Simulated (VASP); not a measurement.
# La: single point with PBE

The system is La.

```
CELL_PARAMETERS angstrom
3.82875 0.00000 0.00000
-1.91437 3.31579 0.00000
0.00000 0.00000 6.17649
ATOMIC_POSITIONS crystal
La 0.33333 0.66667 0.25000
La 0.66667 0.33333 0.75000
```

* Program: VASP 6.6.1
* Task: single point
* Functional: PBE
* Potentials or basis: VASP PAW PBE potentials, release 64 (La)
* Cutoff: 500 eV
* k mesh: 11 × 11 × 6
* Occupations: fermi-dirac, width 0.05 eV
* Spin: collinear spin
* Starting moments: [1.0, 1.0] μB

```
Pressure                                              : -0.9 GPa
Band gap on the k mesh                                : zero (filled and empty bands overlap)
Net moment                                            : 0.00 μB per cell
Valence electrons inside the program's atomic spheres : La 8.55
```

Stress tensor (GPa, compression positive):
```
-0.86  0.00  0.00
 0.00 -0.86  0.00
 0.00  0.00 -1.10
```

Levels at points of the mesh, in eV from the Fermi level:
Spin up:
```csv
k point,band 7,band 8,band 9,band 10,band 11,band 12,band 13,band 14,band 15,band 16
"(0.00, 0.00, 0.00)",-16.04,-16.01,-3.20,-1.68,1.09,1.29,1.29,1.47,1.55,1.59
"(0.00, 0.00, 0.50)",-16.12,-16.12,-1.92,-1.92,0.56,0.56,1.34,1.34,1.34,1.34
```
Spin down:
```csv
k point,band 7,band 8,band 9,band 10,band 11,band 12,band 13,band 14,band 15,band 16
"(0.00, 0.00, 0.00)",-16.04,-16.01,-3.20,-1.68,1.09,1.29,1.29,1.47,1.55,1.59
"(0.00, 0.00, 0.50)",-16.12,-16.12,-1.92,-1.92,0.56,0.56,1.34,1.34,1.34,1.34
```

It took 6.7 min on 1 thread of Intel(R) Xeon(R) 6975P-C (Granite Rapids), with other jobs on the host, peak memory 0.32 GiB.

Caveat: spin-orbit coupling is left out, which moves the levels of the heavy elements.
